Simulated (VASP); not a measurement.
# CdIn15O24 (a cell with a defect) in VASP: single point with PBE

Aim: the single point of CdIn15O24 (a cell with a defect) with PBE.

Everything below comes from runs of VASP 6.6.1. Logs are shortened: lines on timing, memory, paths and dates and some standing lists are left out, and cuts for length are marked.

## 1. The cell of the first run

The cell holds a defect, 40 atoms: a = 7.971 Å, b = 7.971 Å, c = 7.971 Å, α = 87.00°, β = 87.00°, γ = 87.00°.

## 2. Single point, PBE, collinear spin

The input, INCAR:

```
ALGO     = Normal         # electronic algorithm
EDIFF    = 1E-6           # SCF threshold, eV
ENCUT    = 520            # plane-wave cutoff, eV
GGA      = PE             # functional
ISIF     = 2              # what is computed and relaxed
ISMEAR   = -1             # smearing method
ISPIN    = 2              # spin polarisation
LASPH    = T              # aspherical terms in the spheres
LCHARG   = F              # write CHGCAR
LORBIT   = 11             # projections on sites
LREAL    = Auto         
LUSENCCL = F            
LWAVE    = F              # write WAVECAR
MAGMOM   = 1 0 0 0 0 0 0 0 0 0 0 0 0 0 0 0 0 0 0 0 0 0 0 0 0 0 0 0 0 0 0 0 0 0 0 0 0 0 0 0 # initial moments
NBANDS   = 206            # bands
NELM     = 150            # most SCF steps
PREC     = Accurate       # precision mode
SIGMA    = 0.01           # smearing width, eV
```

The input, KPOINTS:

```
k-points
0
Gamma
  3 3 3
```

The input, POSCAR:

```
CdIn15O24
1.0
   -5.4870000000     -3.1679209270      4.8366666667
    5.4870000000     -3.1679209270      4.8366666667
    0.0000000000      6.3358418540      4.8366666667
Cd In O
1 15 24
Direct
    0.3602397559      0.3602397559      0.3602397559
    0.8578389252      0.8582089074      0.3578643565
    0.8582089074      0.3578643565      0.8578389252
    0.3578643565      0.8578389252      0.8582089074
    0.1441224372      0.1441224372      0.1441224372
    0.6432867354      0.6424550660      0.1411474434
    0.6424550660      0.1411474434      0.6432867354
    0.1411474434      0.6432867354      0.6424550660
    0.6422820371      0.6422820371      0.6422820371
    0.1423843734      0.1423103747      0.6420853239
    0.1423103747      0.6420853239      0.1423843734
    0.6420853239      0.1423843734      0.1423103747
    0.8582979192      0.8582979192      0.8582979192
    0.3576691063      0.3591782787      0.8566674364
    0.3591782787      0.8566674364      0.3576691063
    0.8566674364      0.3576691063      0.3591782787
    0.6021962164      0.3978365677      0.7492499676
    0.1021494321      0.8982396121      0.7500896807
    0.0971431041      0.3984356240      0.2465264346
    0.6032062143      0.8983126966      0.2498337518
    0.7492499676      0.6021962164      0.3978365677
    0.2465264346      0.0971431041      0.3984356240
    0.2498337518      0.6032062143      0.8983126966
    0.7500896807      0.1021494321      0.8982396121
    0.3978365677      0.7492499676      0.6021962164
    0.8983126966      0.2498337518      0.6032062143
    0.8982396121      0.7500896807      0.1021494321
    0.3984356240      0.2465264346      0.0971431041
    0.3976653759      0.6093755058      0.2443727903
    0.8991205415      0.1016378008      0.2492219589
    0.8973113513      0.6024097217      0.7509578592
    0.3979140698      0.1014821587      0.7492730872
    0.2443727903      0.3976653759      0.6093755058
    0.7509578592      0.8973113513      0.6024097217
    0.7492730872      0.3979140698      0.1014821587
    0.2492219589      0.8991205415      0.1016378008
    0.6093755058      0.2443727903      0.3976653759
    0.1014821587      0.7492730872      0.3979140698
    0.1016378008      0.2492219589      0.8991205415
    0.6024097217      0.7509578592      0.8973113513
```

Potentials or basis: VASP PAW PBE potentials, release 64 (Cd, In_d, O).

On the command line:

```
$ cat potpaw_PBE.64/Cd/POTCAR potpaw_PBE.64/In_d/POTCAR potpaw_PBE.64/O/POTCAR > POTCAR
$ mpirun -np 1 vasp_std > vasp.out
```

OUTCAR:

```text
EDIFF = 1E-6
   ENCUT = 520
   GGA = PE
   ISIF = 2
   ISMEAR = -1
   ISPIN = 2
   LASPH = T
   LORBIT = 11
   LREAL = Auto
   NELM = 150
   PREC = Accurate

 ion  position               nearest neighbor table
   1  0.360  0.360  0.360-  33 2.17  29 2.17  37 2.17  22 2.33  28 2.33  19 2.33   5 3.14  10 3.25
                            12 3.25  11 3.25   6 3.59   7 3.59   8 3.59
   2  0.858  0.858  0.358-  30 2.12  34 2.12  38 2.12  20 2.25  27 2.26  21 2.26   6 3.13  12 3.25
                             9 3.25  11 3.25   8 3.59   7 3.60   5 3.61  15 3.98  16 3.98  13 3.98
   3  0.858  0.358  0.858-  39 2.12  31 2.12  35 2.12  26 2.25  24 2.26  17 2.26   7 3.13  10 3.25
                             9 3.25  12 3.25   6 3.59   8 3.60   5 3.61  16 3.98  14 3.98  13 3.98
   4  0.358  0.858  0.858-  36 2.12  40 2.12  32 2.12  23 2.25  18 2.26  25 2.26   8 3.13  11 3.25
                             9 3.25  10 3.25   7 3.59   6 3.60   5 3.61  14 3.98  15 3.98  13 3.98
   5  0.144  0.144  0.144-  39 2.12  30 2.12  36 2.12  22 2.23  28 2.23  19 2.23   1 3.14  14 3.25
                            16 3.25  15 3.25   2 3.61   3 3.61   4 3.61  10 3.97  12 3.97  11 3.97
   6  0.643  0.642  0.141-  29 2.11  35 2.12  40 2.12  27 2.25  21 2.26  20 2.26   2 3.13  13 3.24
                            15 3.24  16 3.25   3 3.59   1 3.59   4 3.60   9 3.98  11 3.98  12 3.98
   7  0.642  0.141  0.643-  37 2.11  32 2.12  34 2.12  24 2.25  17 2.26  26 2.26   3 3.13  13 3.24
                            16 3.24  14 3.25   4 3.59   1 3.59   2 3.60   9 3.98  12 3.98  10 3.98
   8  0.141  0.643  0.642-  33 2.11  38 2.12  31 2.12  18 2.25  25 2.26  23 2.26   4 3.13  13 3.24
                            14 3.24  15 3.25   2 3.59   1 3.59   3 3.60   9 3.98  10 3.98  11 3.98
   9  0.642  0.642  0.642-  21 2.12  17 2.12  25 2.12  34 2.25  40 2.25  31 2.25  13 3.13   2 3.25
                             4 3.25   3 3.25  14 3.59  15 3.59  16 3.59   6 3.98   8 3.98   7 3.98
  10  0.142  0.142  0.642-  22 2.11  26 2.12  18 2.12  33 2.23  32 2.25  39 2.26  14 3.13   3 3.25
[... 35 lines left out ...]
  39  0.102  0.249  0.899-   3 2.12   5 2.12  10 2.26  14 2.27
  40  0.602  0.751  0.897-   4 2.12   6 2.12   9 2.25  13 2.25

  LATTYP: Found a trigonal (rhomboedric) cell.
 ALAT       =     7.9709620777
 COS(alpha) =     0.0522835256

  Lattice vectors:

 A1 = (  -5.4870000000,  -3.1679209270,   4.8366666667)
 A2 = (   5.4870000000,  -3.1679209270,   4.8366666667)
 A3 = (   0.0000000000,   6.3358418540,   4.8366666667)

Analysis of symmetry for initial positions (statically):
=====================================================================
 Subroutine PRICEL returns:
 Original cell was already a primitive cell.

 Routine SETGRP: Setting up the symmetry group for a
 trigonal (rhombohedral) supercell.

 Subroutine GETGRP returns: Found  3 space group operations
 (whereof  3 operations were pure point group operations)
 out of a pool of 12 trial point group operations.

The static configuration has the point symmetry C_3 .

Analysis of symmetry for dynamics (positions and initial velocities):
=====================================================================
 Subroutine PRICEL returns:
 Original cell was already a primitive cell.

 Routine SETGRP: Setting up the symmetry group for a
 trigonal (rhombohedral) supercell.

 Subroutine GETGRP returns: Found  3 space group operations
 (whereof  3 operations were pure point group operations)
 out of a pool of 12 trial point group operations.

The dynamic configuration has the point symmetry C_3 .

Analysis of structural, dynamic, and magnetic symmetry:
=====================================================================
 Subroutine PRICEL returns:
 Original cell was already a primitive cell.

 Routine SETGRP: Setting up the symmetry group for a
 trigonal (rhombohedral) supercell.

 Subroutine GETGRP returns: Found  3 space group operations
 (whereof  3 operations were pure point group operations)
 out of a pool of 12 trial point group operations.

The overall configuration has the point symmetry C_3 .

 Subroutine INISYM returns: Found  3 space group operations
 (whereof  3 operations are pure point group operations),
 and found     1 'primitive' translations

----------------------------------------------------------------------------------------

                                     Primitive cell

  volume of cell :     504.4367

  direct lattice vectors                    reciprocal lattice vectors
    -5.487000000 -3.167920927  4.836666667    -0.091124476 -0.052610741  0.068917988
     5.487000000 -3.167920927  4.836666667     0.091124476 -0.052610741  0.068917988
     0.000000000  6.335841854  4.836666667     0.000000000  0.105221482  0.068917988

  length of vectors
[... 137 lines left out ...]
   ENCUT  =  520.0 eV  38.22 Ry    6.18 a.u.  14.82 14.82 14.82*2*pi/ulx,y,z
   NELM   =    150;   NELMIN=  2; NELMDL= -5     # of ELM steps
   EDIFF  = 0.1E-05   stopping-criterion for ELM
   LREAL  =      T    real-space projection
   EDIFFG = 0.1E-04   stopping-criterion for IOM
   NSW    =      0    number of steps for IOM
   IBRION =     -1    ionic relax: 0-MD 1-quasi-New 2-CG
   NFREE  =      0    steps in history (QN), initial steepest desc. (CG)
   ISIF   =      2    stress and relaxation
   ISYM   =      2    0-nonsym 1-usesym 2-fastsym
   POTIM  = 0.5000    time-step for ionic-motion
   TEBEG  =    0.0;   TEEND  =   0.0 temperature during run
   PSTRESS=    0.0 pullay stress
   NELECT =     351.0000    total number of electrons
   NUPDOWN=      -1.0000    fix difference up-down
   EMIN   =  10.00;   EMAX   =-10.00  energy-range for DOS
   EFERMI =   0.00;   METHOD = LEGACY
   ISMEAR =    -1;   SIGMA  =   0.01  broadening in eV -4-tet -1-fermi 0-gaus
   EFERMI_NEDOS =   21; number of points for ismear=-14 and -15
   IALGO  =     38    algorithm
   IMIX   =      4    mixing-type and parameters
     AMIX     =   0.40;   BMIX     =  1.00
     AMIX_MAG =   1.60;   BMIX_MAG =  1.00
  volume/ion in A,a.u.               =      12.61        85.10
  Fermi-wavevector in a.u.,A,eV,Ry     =   1.450691  2.741409 28.633527  2.104505
  Thomas-Fermi vector in A             =   2.568274
   LORBIT       =     11    0 simple, 1 ext, 2 COOP (PROOUT), +10 PAW based schemes
   GGA     = PE    functional components
   LHFCALC =     F    Hartree Fock is set to
   AEXX    =    0.0000 exact exchange contribution
   IVDW    =     0    specifies the selected vdW correction
   LEPSILON=     F    determine dielectric tensor
   LRPA    =     F    only Hartree local field effects (RPA)
 spin polarized calculation
  energy-cutoff  :      520.00
  volume of cell :      504.44
 maximum number of plane-waves:     13620
   NGX = 29   NGY = 29   NGZ = 29

 number of electron     351.0000145 magnetization       0.9999998

 Free energy of the ion-electron system (eV)
  ---------------------------------------------------
  ext. energy  EPLUGINS =         0.00000000
  ---------------------------------------------------
  free energy    TOTEN  =      -216.36217368 eV

  energy without entropy =     -216.35751024  energy(sigma->0) =     -216.35984196

 E-fermi :   5.5567     XC(G=0): -11.2326

 val. band max:        5.5564660224   @ k =  -0.3333   0.3333   0.3333
 cond. band min:       5.5662228075   @ k =   0.3333   0.3333   0.3333
 fundamental gap:      0.0097567851
 Fermi energy:         5.5566526714

 spin component 1

 k-point     1 :       0.0000    0.0000    0.0000
  band No.  band energies     occupation
      1     -12.3466      1.00000
      2     -11.9123      1.00000
      3     -11.9123      1.00000
      4     -11.9072      1.00000
      5     -11.6334      1.00000
      6     -11.6334      1.00000
[... 1129 lines left out ...]
    186      11.3850      0.00000
    187      11.4163      0.00000
 Fermi energy:         5.5566526714

 spin component 2

 k-point     1 :       0.0000    0.0000    0.0000
  band No.  band energies     occupation
      1     -12.3029      1.00000
      2     -11.8752      1.00000
      3     -11.8752      1.00000
      4     -11.8415      1.00000
      5     -11.5902      1.00000
      6     -11.5902      1.00000
[... 1129 lines left out ...]
    186      11.4024      0.00000
    187      11.4350      0.00000
 [bands above 187 left out]

------------------------ aborting loop because EDIFF is reached ----------------------------------------

  FORCE on cell =-STRESS in cart. coord.  units (eV):
  Direction    XX          YY          ZZ          XY          YZ          ZX
  --------------------------------------------------------------------------------------
  -------------------------------------------------------------------------------------
  Total       32.4391036     32.4391036     26.4078061     -0.0000001      0.0000000      0.0000000
  in kB      103.0321412    103.0321412     83.8757090     -0.0000002      0.0000000      0.0000000
  external PRESSURE =      96.6466638 kB  Pullay stress =       0.0000000 kB

 VOLUME and BASIS-vectors are now :
 -----------------------------------------------------------------------------
  energy-cutoff  :      520.00
  volume of cell :      504.44
      direct lattice vectors                 reciprocal lattice vectors
    -5.487000000 -3.167920927  4.836666667    -0.091124476 -0.052610741  0.068917988
     5.487000000 -3.167920927  4.836666667     0.091124476 -0.052610741  0.068917988
     0.000000000  6.335841854  4.836666667     0.000000000  0.105221482  0.068917988

 POSITION                                       TOTAL-FORCE (eV/Angst)
 -----------------------------------------------------------------------------------
      0.00000      0.00000      5.22708         0.000000     -0.000000      0.012463
      0.00203     -3.16893     10.03082        -0.000308      0.003117     -0.010416
     -2.74539      1.58271     10.03082         0.002853     -0.001292     -0.010416
      2.74336      1.58622     10.03082        -0.002545     -0.001825     -0.010416
      0.00000      0.00000      2.09122         0.000000     -0.000000      0.004805
     -0.00456     -3.17884      6.90139         0.002666      0.016686      0.017675
[... 32 lines left out ...]
      0.80979      4.58519      6.04574        -0.009034     -0.010764     -0.002761
      0.81508      1.39786     10.88578        -0.005625     -0.013572     -0.000388
 -----------------------------------------------------------------------------------
    total drift:                                0.000000     -0.000000      0.065683

  FREE ENERGIE OF THE ION-ELECTRON SYSTEM (eV)
  ---------------------------------------------------
  free  energy   TOTEN  =      -216.3621736844 eV

  energy  without entropy=     -216.3575102435  energy(sigma->0) =     -216.35984196

 total charge

# of ion       s       p       d       tot
------------------------------------------
    1        0.349   0.321   9.609  10.280
    2        0.644   0.659  10.070  11.374
    3        0.644   0.659  10.070  11.374
    4        0.644   0.659  10.070  11.374
    5        0.644   0.665  10.072  11.380
    6        0.646   0.663  10.072  11.380
[... 32 lines left out ...]
   39        1.566   3.447   0.000   5.012
   40        1.564   3.455   0.000   5.019
--------------------------------------------------
tot         47.593  92.983 160.678 301.253

 magnetization (x)

# of ion       s       p       d       tot
------------------------------------------
    1       -0.008  -0.004   0.089   0.077
    2       -0.001  -0.001   0.001  -0.001
    3       -0.001  -0.001   0.001  -0.001
    4       -0.001  -0.001   0.001  -0.001
    5       -0.003  -0.002   0.006   0.001
    6       -0.001  -0.001   0.001  -0.001
[... 32 lines left out ...]
   39        0.000   0.034   0.000   0.035
   40       -0.000   0.004   0.000   0.004
--------------------------------------------------
tot         -0.018   0.765   0.117   0.863
```

It took 9.6 min on 1 × NVIDIA H100 80GB with 1 thread of Intel Xeon Platinum 8481C at 2.70GHz (Sapphire Rapids), shared host; peak memory 1.9 GiB.

What came out:

```yaml
Free_energy: -216.3622 eV
Pressure: 9.7 GPa
Largest_force: 0.069 eV/Å
Band_gap_on_the_k_mesh: zero (filled and empty bands overlap)
Net_moment: 1.00 μB per cell
Site_moments: Cd +0.08; In -0.00, +0.00 (each value once); O +0.00, +0.01, +0.10, +0.04 (each value once) μB
Valence_electrons_inside_the_program's_atomic_spheres: Cd 10.28; In 11.37, 11.38, 11.39 (each value once); O 5.02, 5.00, 5.01 (each value once)
```

Forces on the atoms (eV/Å):
```
Cd   0.000  0.000  0.012
In   0.000  0.003 -0.010
In   0.003 -0.001 -0.010
In  -0.003 -0.002 -0.010
In   0.000  0.000  0.005
In   0.003  0.017  0.018
In   0.013 -0.011  0.018
In  -0.016 -0.006  0.018
In   0.000  0.000  0.008
In   0.001  0.000  0.018
In  -0.001 -0.001  0.018
In   0.000  0.001  0.018
In   0.000  0.000 -0.039
In  -0.010  0.006 -0.005
In   0.010  0.005 -0.005
In  -0.001 -0.012 -0.005
O   -0.015  0.001  0.001
O   -0.012  0.002 -0.003
O    0.017  0.001 -0.026
O   -0.015  0.002 -0.001
O    0.007 -0.014  0.001
O   -0.009  0.014 -0.026
O    0.006 -0.014 -0.001
O    0.005 -0.011 -0.003
O    0.008  0.013  0.001
O    0.009  0.012 -0.001
O    0.007  0.010 -0.003
O   -0.008 -0.015 -0.026
O    0.045 -0.050  0.015
O    0.014 -0.002 -0.003
O    0.015  0.002  0.000
O    0.014  0.000  0.002
O    0.021  0.063  0.015
O   -0.009  0.012  0.000
O   -0.007  0.012  0.002
O   -0.005  0.013 -0.003
O   -0.065 -0.014  0.015
O   -0.007 -0.012  0.002
O   -0.009 -0.011 -0.003
O   -0.006 -0.014  0.000
```

Caveat: spin-orbit coupling is left out, which moves the levels of the heavy elements.
